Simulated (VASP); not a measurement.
Here is a VASP 6.6.1 calculation.

Contents of INCAR:

```
SYSTEM = Bi
PREC = Accurate
ENCUT = 500
EDIFF = 1E-6
ISMEAR = 0
SIGMA = 0.1
LREAL = .False.
LASPH = .True.
NELM = 120
ALGO = Normal
ISIF = 2
LWAVE = .False.
LCHARG = .True.
GGA = PS
LELF = .True.
LVHAR = .True.
NBANDS = 14
GGA_COMPAT = .False.
```

The input KPOINTS:

```
regular mesh
0
Gamma
  16 16 16
  0 0 0
```

POSCAR

```
Bi
1.0
   -1.9563721834      1.9563721834      1.9563721834
    1.9563721834     -1.9563721834      1.9563721834
    1.9563721834      1.9563721834     -1.9563721834
Bi
1
Direct
    0.0000000000      0.0000000000      0.0000000000
```

Potentials or basis: VASP PAW PBE potentials, release 64 (Bi_d).

Launch:

```sh
$ cat potpaw_PBE.64/Bi_d/POTCAR > POTCAR
$ mpirun -np 1 vasp_std > vasp.out
```

(1) Predict the band gap on the k mesh.

(2) What does it give for the pressure?

Results:

(1) zero (an odd number of electrons rules out a gap without spin polarisation).

(2) -0.1 GPa.

Caveat: the PAW data sets were made with another functional, which shifts forces and pressure a little; spin-orbit coupling is left out, which moves the levels of the heavy elements.

The PBEsol single point behind this needed 35 s on one MPI rank of Intel Xeon 8481C. The host was shared with other jobs.
